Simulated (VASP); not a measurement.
Runs of VASP 6.6.1 on K. The structure is that of space group P6_3/mmc (No. 194), or close to it. The cells are those of the table. This isn't the form of K at room conditions, which is bcc.

```tsv
cell	gap on the mesh (eV)	pressure (GPa)
a = 4.886, b = 4.886, c = 8.033 Å, angles 90.0, 90.0, 120.0°, 2 atoms	none	-0.7
a = 4.564, b = 4.564, c = 7.503 Å, angles 90.0, 90.0, 120.0°, 2 atoms	none	-0.2
a = 4.946, b = 4.946, c = 8.131 Å, angles 90.0, 90.0, 120.0°, 2 atoms	none	-0.7
a = 4.698, b = 4.698, c = 7.724 Å, angles 90.0, 90.0, 120.0°, 2 atoms	none	(a)
a = 4.632, b = 4.632, c = 7.615 Å, angles 90.0, 90.0, 120.0°, 2 atoms	none	-0.3
```

Alike in all rows: task single point; level LDA; potentials or basis VASP PAW LDA potentials, release 64 (K_sv); no spin polarisation; k mesh 7 × 7 × 4; cutoff (eV) 500; smearing fermi-dirac 0.15 eV.

Question: Estimate the missing entries.

Answer: (a) -0.5.

A gap of «none» marks levels without a gap at the run's occupations.

Timing: 5 timed runs behind this (LDA single point; inputs of 2 atoms) needed 34 to 99 s of wall time each (median 40 s), on one MPI rank of Intel Xeon (Emerald Rapids) or Intel Xeon 8481C. Launch command: `mpirun -np 1 vasp_std > vasp.out`. The hosts were shared with other jobs.
